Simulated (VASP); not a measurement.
# HfN (Fm-3m) in VASP: single point with PBE

Aim: the single point of HfN with PBE.

All numbers are computed with VASP 6.6.1; they aren't measurements. Logs are shortened: lines on timing, memory, paths and dates and some standing lists are left out, and cuts for length are marked.

## (1) The cell of the first run

It takes space group Fm-3m (No. 225, cubic). Conventional cell: a = 4.548 Å, b = 4.548 Å, c = 4.548 Å, α = 90.00°, β = 90.00°, γ = 90.00°. Hf (site symmetry m-3m) has 6 N at 2.27 Å within 3.0 Å. Within 3.0 Å of N (site symmetry m-3m) lie 6 Hf at 2.27 Å.

## (2) Single point, PBE

Contents of INCAR:

```
SYSTEM = HfN
PREC     = Accurate       ! precision mode
ENCUT    = 600            ! plane-wave cutoff, eV
EDIFF    = 1E-6           ! SCF threshold, eV
ISMEAR   = 0              ! smearing method
SIGMA    = 0.1            ! smearing width, eV
LREAL    = .FALSE.        ! projectors in reciprocal space
LASPH    = .TRUE.         ! aspherical terms in the spheres
NELM     = 120            ! most SCF steps
ALGO     = Normal         ! electronic algorithm
ISIF     = 2              ! what is computed and relaxed
LWAVE    = .FALSE.        ! write WAVECAR
LCHARG   = .FALSE.        ! write CHGCAR
GGA      = PE             ! functional
NBANDS   = 14             ! bands
GGA_COMPAT= .FALSE.
```

Contents of KPOINTS:

```
Automatic mesh
0
G
  16 16 16
  0 0 0
```

Contents of POSCAR:

```
HfN
1.0
    0.0000000000      2.2739805871      2.2739805871
    2.2739805871      0.0000000000      2.2739805871
    2.2739805871      2.2739805871      0.0000000000
Hf N
1 1
Direct
    0.0000000000      0.0000000000      0.0000000000
    0.5000000000      0.5000000000      0.5000000000
```

Potentials or basis: VASP PAW PBE potentials, release 64 (Hf_pv, N).

On the command line:

```bash
cat potpaw_PBE.64/Hf_pv/POTCAR potpaw_PBE.64/N/POTCAR > POTCAR
mpirun -np 1 vasp_std > vasp.out
```

OUTCAR:

```text
SYSTEM = HfN
   PREC = Accurate
   ENCUT = 600
   EDIFF = 1E-6
   ISMEAR = 0
   LREAL = .FALSE.
   LASPH = .TRUE.
   NELM = 120
   ISIF = 2
   GGA = PE

 ion  position               nearest neighbor table
   1  0.000  0.000  0.000-   2 2.27   2 2.27   2 2.27   2 2.27   2 2.27   2 2.27
   2  0.500  0.500  0.500-   1 2.27   1 2.27   1 2.27   1 2.27   1 2.27   1 2.27

  LATTYP: Found a face centered cubic cell.
 ALAT       =     4.5479611742

  Lattice vectors:

 A1 = (   0.0000000000,   2.2739805871,   2.2739805871)
 A2 = (   2.2739805871,   0.0000000000,   2.2739805871)
 A3 = (   2.2739805871,   2.2739805871,   0.0000000000)

Analysis of symmetry for initial positions (statically):
=====================================================================
 Subroutine PRICEL returns:
 Original cell was already a primitive cell.

 Routine SETGRP: Setting up the symmetry group for a
 face centered cubic supercell.

 Subroutine GETGRP returns: Found 48 space group operations
 (whereof 48 operations were pure point group operations)
 out of a pool of 48 trial point group operations.

The static configuration has the point symmetry O_h .

Analysis of symmetry for dynamics (positions and initial velocities):
=====================================================================
 Subroutine PRICEL returns:
 Original cell was already a primitive cell.

 Routine SETGRP: Setting up the symmetry group for a
 face centered cubic supercell.

 Subroutine GETGRP returns: Found 48 space group operations
 (whereof 48 operations were pure point group operations)
 out of a pool of 48 trial point group operations.

The dynamic configuration has the point symmetry O_h .

 Subroutine INISYM returns: Found 48 space group operations
 (whereof 48 operations are pure point group operations),
 and found     1 'primitive' translations

----------------------------------------------------------------------------------------

                                     Primitive cell

  volume of cell :      23.5175

  direct lattice vectors                    reciprocal lattice vectors
     0.000000000  2.273980587  2.273980587    -0.219878746  0.219878746  0.219878746
     2.273980587  0.000000000  2.273980587     0.219878746 -0.219878746  0.219878746
     2.273980587  2.273980587  0.000000000     0.219878746  0.219878746 -0.219878746

  length of vectors
     3.215894187  3.215894187  3.215894187     0.380841160  0.380841160  0.380841160

  position of ions in fractional coordinates (direct lattice)
     0.000000000  0.000000000  0.000000000
     0.500000000  0.500000000  0.500000000

  ion indices of the primitive-cell ions
   primitive index   ion index
                 1           1
                 2           2

[... 88 lines left out ...]
   IALGO  =     38    algorithm
   IMIX   =      4    mixing-type and parameters
     AMIX     =   0.40;   BMIX     =  1.00
     AMIX_MAG =   1.60;   BMIX_MAG =  1.00
  volume/ion in A,a.u.               =      11.76        79.35
  Fermi-wavevector in a.u.,A,eV,Ry     =   1.409208  2.663017 27.019372  1.985868
  Thomas-Fermi vector in A             =   2.531288
   LORBIT       =      0    0 simple, 1 ext, 2 COOP (PROOUT), +10 PAW based schemes
   GGA     = PE    functional components
   LHFCALC =     F    Hartree Fock is set to
   AEXX    =    0.0000 exact exchange contribution
   IVDW    =     0    specifies the selected vdW correction
   LEPSILON=     F    determine dielectric tensor
   LRPA    =     F    only Hartree local field effects (RPA)
 non-spin polarized calculation
 Gauss-broadening in eV      SIGMA  =   0.10
  energy-cutoff  :      600.00
  volume of cell :       23.52
 maximum number of plane-waves:       817
 NGX is ok and might be reduce to    28

 number of electron      15.0000000 magnetization

 Free energy of the ion-electron system (eV)
  ---------------------------------------------------
  ext. energy  EPLUGINS =         0.00000000
  ---------------------------------------------------
  free energy    TOTEN  =       -21.76066357 eV

  energy without entropy =      -21.75770195  energy(sigma->0) =      -21.75918276

 E-fermi :   8.2092     XC(G=0): -12.6286

 val. band max:        8.2085216233   @ k =  -0.1250   0.0625   0.0000
 cond. band min:       8.2124436270   @ k =   0.3750   0.1250   0.0000
 fundamental gap:      0.0039220038
 Fermi energy:         8.2091922816

 k-point     1 :       0.0000    0.0000    0.0000
  band No.  band energies     occupation
      1     -23.0224      2.00000
      2     -23.0224      2.00000
      3     -23.0224      2.00000
      4      -9.1840      2.00000
      5       5.2051      2.00000
      6       5.2051      2.00000
      7       5.2051      2.00000
      8       7.8727      2.00000
      9       7.8727      2.00000
     10       7.8727      2.00000
     11       9.8181      0.00000
     12      10.1292      0.00000
     13      10.1292      0.00000
     14      17.7254      0.00000
[... 377 lines left out ...]
      1     -23.1109      2.00000
      2     -23.0448      2.00000
      3     -23.0243      2.00000
      4      -8.9588      2.00000
      5       4.1984      2.00000
      6       4.5619      2.00000
      7       4.8646      2.00000
      8       8.0305      1.98848
      9       8.0430      1.98122
     10       8.4671      0.00027
     11      10.1494      0.00000
     12      10.9269      0.00000
     13      11.1347      0.00000
     14      18.5012      0.00000

 [... further k-points ...]

------------------------ aborting loop because EDIFF is reached ----------------------------------------

  FORCE on cell =-STRESS in cart. coord.  units (eV):
  Direction    XX          YY          ZZ          XY          YZ          ZX
  --------------------------------------------------------------------------------------
  -------------------------------------------------------------------------------------
  Total       -0.3639474     -0.3639474     -0.3639474      0.0000000      0.0000000     -0.0000000
  in kB      -24.7947037    -24.7947037    -24.7947037      0.0000000      0.0000000     -0.0000000
  external PRESSURE =     -24.7947037 kB  Pullay stress =       0.0000000 kB

 VOLUME and BASIS-vectors are now :
 -----------------------------------------------------------------------------
  energy-cutoff  :      600.00
  volume of cell :       23.52
      direct lattice vectors                 reciprocal lattice vectors
     0.000000000  2.273980587  2.273980587    -0.219878746  0.219878746  0.219878746
     2.273980587  0.000000000  2.273980587     0.219878746 -0.219878746  0.219878746
     2.273980587  2.273980587  0.000000000     0.219878746  0.219878746 -0.219878746

 POSITION                                       TOTAL-FORCE (eV/Angst)
 -----------------------------------------------------------------------------------
      0.00000      0.00000      0.00000         0.000000      0.000000      0.000000
      2.27398      2.27398      2.27398        -0.000000     -0.000000     -0.000000
 -----------------------------------------------------------------------------------
    total drift:                                0.000000      0.000000      0.000000

  FREE ENERGIE OF THE ION-ELECTRON SYSTEM (eV)
  ---------------------------------------------------
  free  energy   TOTEN  =       -21.7606635726 eV

  energy  without entropy=      -21.7577019454  energy(sigma->0) =      -21.75918276
```

OSZICAR:

```text
N       E                     dE             d eps       ncg     rms          rms(c)
DAV:   1     0.452374794236E+02    0.45237E+02   -0.85016E+03  4068   0.113E+03
DAV:   2    -0.223541387594E+02   -0.67592E+02   -0.63146E+02  5294   0.262E+02
DAV:   3    -0.247574374080E+02   -0.24033E+01   -0.23911E+01  4806   0.413E+01
DAV:   4    -0.247671184791E+02   -0.96811E-02   -0.96694E-02  4798   0.298E+00
DAV:   5    -0.247671823960E+02   -0.63917E-04   -0.63912E-04  4796   0.216E-01    0.471E+01
DAV:   6    -0.218726074795E+02    0.28946E+01   -0.83219E+00  4624   0.228E+01    0.401E+01
DAV:   7    -0.217895855766E+02    0.83022E-01   -0.48349E-01  5110   0.622E+00    0.262E+01
DAV:   8    -0.217680374022E+02    0.21548E-01   -0.12788E-01  4714   0.317E+00    0.669E+00
DAV:   9    -0.217607880988E+02    0.72493E-02   -0.19743E-02  4564   0.118E+00    0.204E+00
DAV:  10    -0.217606944506E+02    0.93648E-04   -0.11456E-03  5340   0.331E-01    0.429E-01
DAV:  11    -0.217606661263E+02    0.28324E-04   -0.70991E-05  4780   0.841E-02    0.117E-01
DAV:  12    -0.217606638584E+02    0.22678E-05   -0.77670E-06  5498   0.237E-02    0.149E-02
DAV:  13    -0.217606635726E+02    0.28583E-06   -0.22582E-07  2768   0.511E-03
   1 F= -.21760664E+02 E0= -.21759183E+02  d E =-.296163E-02
```

stdout:

```text
POSCAR found type information on POSCAR HfN
 POSCAR found :  2 types and       2 ions
 scaLAPACK will be used
 LDA part: xc-table for (Slater+PW92), standard interpolation
 POSCAR, INCAR and KPOINTS ok, starting setup
 FFT: planning ... GRIDC
 FFT: planning ... GRID_SOFT
 FFT: planning ... GRID
 WAVECAR not read
 entering main loop
```

It took 79 s on 1 thread of Intel Xeon 8481C, shared host; peak memory 0.21 GiB.

What came out:

| Quantity | Value |
| --- | --- |
| Free energy | -21.7607 eV |
| Pressure | -2.5 GPa |
| Band gap on the k mesh | zero (an odd number of electrons rules out a gap without spin polarisation) |

Caveat: spin-orbit coupling is left out, which moves the levels of the heavy elements; an odd number of electrons without spin polarisation forces a metal; a magnetic or distorted state may lie lower.
